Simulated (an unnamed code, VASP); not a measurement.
# B2N3O in VASP and in the unnamed code

```
CELL_PARAMETERS angstrom
2.06228 1.19066 4.57030
-2.06228 1.19066 4.57030
0.00000 -2.38131 4.57030
ATOMIC_POSITIONS crystal
B 0.40130 0.40130 0.40130
B 0.59870 0.59870 0.59870
N 0.00000 0.50000 0.50000
N 0.50000 0.50000 0.00000
N 0.50000 0.00000 0.50000
O 0.50000 0.50000 0.50000
```

Change from the starting cell: species swapped into the Nd2Al3Ga type (R-3m, No. 166).

Alike in both runs: functional PBE; k mesh 6 × 6 × 6; occupations gaussian, width 0.1 eV; no spin polarisation.

The unnamed code relaxed the structure, and its values are those at the end. VASP's run is a single point on that final structure, the one shown.

|  | VASP | unnamed code |
| --- | --- | --- |
| version | VASP 6.6.1 | unnamed code |
| potentials or method | VASP PAW PBE potentials, release 64 (B, N, O) | scalar-relativistic, plane waves, PAW |
| plane-wave cutoff (eV) | 520 | 420 |
| valence electrons in the cell | 27 | 27 |

```tsv
	VASP	unnamed code	unnamed code less VASP
gap on the k mesh at the Fermi level (eV)	none	none	-
pressure (GPa)	0.0	0.1	+0.07
rms of the force components (eV/Å)	0.003	0.008	+0.0056
```

A gap of «none» marks a metal or a gap that the smearing closes.

Time and hardware:

|  | VASP | unnamed code |
| --- | --- | --- |
| wall time | not given | 98 s |
| run on | 1 core | 1 thread |
| processor | Intel Xeon 6975P-C (Granite Rapids) | Intel Xeon at 2.7 GHz |
| launch command | `mpirun -np 1 vasp_std > vasp.out` | `dft run input.yaml --threads 1 --pin off --max-ram 2560MiB --backend cpu --events-out ev --progress --plain --runs-dir out` |

Each run was timed once on a shared host, so it is rough. The unnamed code's time covers its whole relaxation, of 31 steps. The unnamed code was a development build. These times show the scale of the cost.
